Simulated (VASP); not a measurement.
Mn: single point with PBE

The system is Mn.

```
Mn
1.0
     4.42054    0.00000    0.00000
     0.00000    4.42054    0.00000
     0.00000    0.00000    4.42054
Mn
8
Cartesian
  0.0000 0.0000 4.4205
  2.2103 2.2103 2.2103
  1.1051 0.0000 2.2103
  3.3154 0.0000 2.2103
  2.2103 1.1051 4.4205
  2.2103 3.3154 4.4205
  4.4205 2.2103 1.1051
  4.4205 2.2103 3.3154
```

```json
{
  "Program": "VASP 6.6.1",
  "Task": "single point",
  "Functional": "PBE",
  "Potentials or basis": "VASP PAW PBE potentials, release 64 (Mn_pv)",
  "Cutoff": "520 eV",
  "k mesh": "6 × 6 × 6",
  "Occupations": "fermi-dirac, width 0.1 eV",
  "Spin": "no spin polarisation",
  "Dipole correction": "no",
  "Further INCAR settings": "ALGO = Normal; EDIFF = 1e-06; NBANDS = 62"
}
```

```json
{"Pressure": "0.1 GPa", "Band gap on the k mesh": "zero (bands 52 and 53 overlap by 0.28 eV)"}
```

Levels at points of the mesh, in eV from the Fermi level:
```
           k point  band 48  band 49  band 50  band 51  band 52  band 53  band 54  band 55  band 56  band 57
(0.00, 0.00, 0.00)    -1.01    -1.01     0.03     0.03     0.03     0.09     0.09     0.09     0.34     0.34
(0.50, 0.00, 0.00)    -1.33    -0.41    -0.41    -0.41    -0.41    -0.16    -0.16     0.30     0.30     0.80
(0.50, 0.50, 0.00)    -0.69    -0.69    -0.68    -0.52    -0.10     0.22     0.37     0.39     0.51     0.60
(0.50, 0.50, 0.50)    -1.68    -0.07    -0.07    -0.07    -0.07    -0.07    -0.07     0.91     0.91     0.91
```

Wall time 4.9 min on 1 thread of AMD EPYC 7R13 (shared host), peak memory 0.21 GiB.

Caveat: the run has no spin polarisation. Spin polarisation is off, so any magnetic state and its effect on volume and gap are missing.
